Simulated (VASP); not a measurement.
A run of VASP 6.6.1 is set up as follows.

The input POSCAR:

```
InP
1.0
    0.0000000000      2.9690636329      2.9690636329
    2.9690636329      0.0000000000      2.9690636329
    2.9690636329      2.9690636329      0.0000000000
In P
1 1
Direct
    0.0000000000      0.0000000000      0.0000000000
    0.7500000000      0.7500000000      0.7500000000
```

INCAR.step1

```
PREC = Accurate
ENCUT = 520
ISMEAR = -1
SIGMA = 0.05
LREAL = F
LASPH = T
NELM = 60
NBANDS = 16
GGA = PE
ALGO = Normal
EDIFF = 1E-4
LWAVE = T
LCHARG = F
```

INCAR.step2

```
PREC = Accurate
ENCUT = 520
EDIFF = 1E-6
ISMEAR = -1
SIGMA = 0.05
LREAL = F
LASPH = T
NELM = 60
ALGO = Normal
ISIF = 2
LWAVE = F
LCHARG = F
METAGGA = R2SCAN
LMIXTAU = T
IVDW = 13
VDW_S6 = 1.0
VDW_S8 = 0.6018749
VDW_A1 = 0.51559235
VDW_A2 = 5.77342911
NBANDS = 16
ISTART = 1
```

The input KPOINTS:

```
regular mesh
0
Gamma
  8 8 8
```

Potentials or basis: VASP PAW PBE potentials, release 64 (In_d, P).

Run with:

```bash
$ cat potpaw_PBE.64/In_d/POTCAR potpaw_PBE.64/P/POTCAR > POTCAR
$ cp INCAR.step1 INCAR
$ mpirun -np 1 vasp_std > vasp.out
$ cp INCAR.step2 INCAR
$ mpirun -np 1 vasp_std > vasp.out
```

(1) Predict the dispersion energy per atom.

(2) What does it give for the pressure?

Results:

(1) -0.115 eV.

(2) -1.8 GPa.

Caveat: the PAW data sets were made with another functional, which shifts forces and pressure a little.

Cost: the r2SCAN+D4 single point behind this (2 atoms in its input) took 31 s (wall time) on one MPI rank of Intel Xeon 6975P-C (Granite Rapids). The host was shared with other jobs, which can slow a run.
